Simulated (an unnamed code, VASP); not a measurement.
# AlN in VASP and in the unnamed code

```xyz
12
Lattice="3.1135 0.0000 0.0000 0.0000 7.6265 0.0000 0.0000 0.0000 5.3928" Properties=species:S:1:pos:R:3 pbc="T T T"
Al    0.0000    0.0000    0.0000
Al    0.0000    2.5422    3.5952
Al    0.0000    5.0843    1.7976
Al    1.5568    0.0000    2.6964
Al    1.5568    2.5422    0.8988
Al    1.5568    5.0843    4.4940
N     0.0000    6.9910    1.7976
N     0.0000    1.9066    5.3928
N     0.0000    4.4488    3.5952
N     1.5568    4.4488    0.8988
N     1.5568    6.9910    4.4940
N     1.5568    1.9066    2.6964
```

Alike in both runs: task single point; functional PBE; k mesh 8 × 4 × 4; occupations gaussian, width 0.05 eV; no spin polarisation.

|  | VASP | unnamed code |
| --- | --- | --- |
| version | VASP 6.6.1 | unnamed code |
| potentials or method | VASP PAW PBE potentials, release 64 (Al, N) | scalar-relativistic, plane waves, PAW |
| plane-wave cutoff (eV) | 600 | 420 |
| valence electrons in the cell | 48 | 48 |

The unnamed code gave:

| Property | Result |
| --- | --- |
| gap on the k mesh at the Fermi level (eV) | 3.31 |
| least direct gap on the mesh (eV) | 3.31 |
| pressure (GPa) | 0.0 |

**Question.** Estimate VASP's values.

**Answer.** gap on the k mesh at the Fermi level (eV): 3.31; least direct gap on the mesh (eV): 3.31; pressure (GPa): -0.4.

The functional is the same, so the differences come from potentials, cutoffs and numerics.

How long it took:

- unnamed code: 8.2 s of wall time on 4 threads of an Arm Neoverse N1, started by `dft run input.yaml --threads 4 --pin off --max-ram 9216MiB --backend cpu --events-out ev --progress --plain --runs-dir out`.

Each time is that of a single run on a host shared with other jobs, which can slow it. A time includes anything else that the run computed. The unnamed code was a development build.
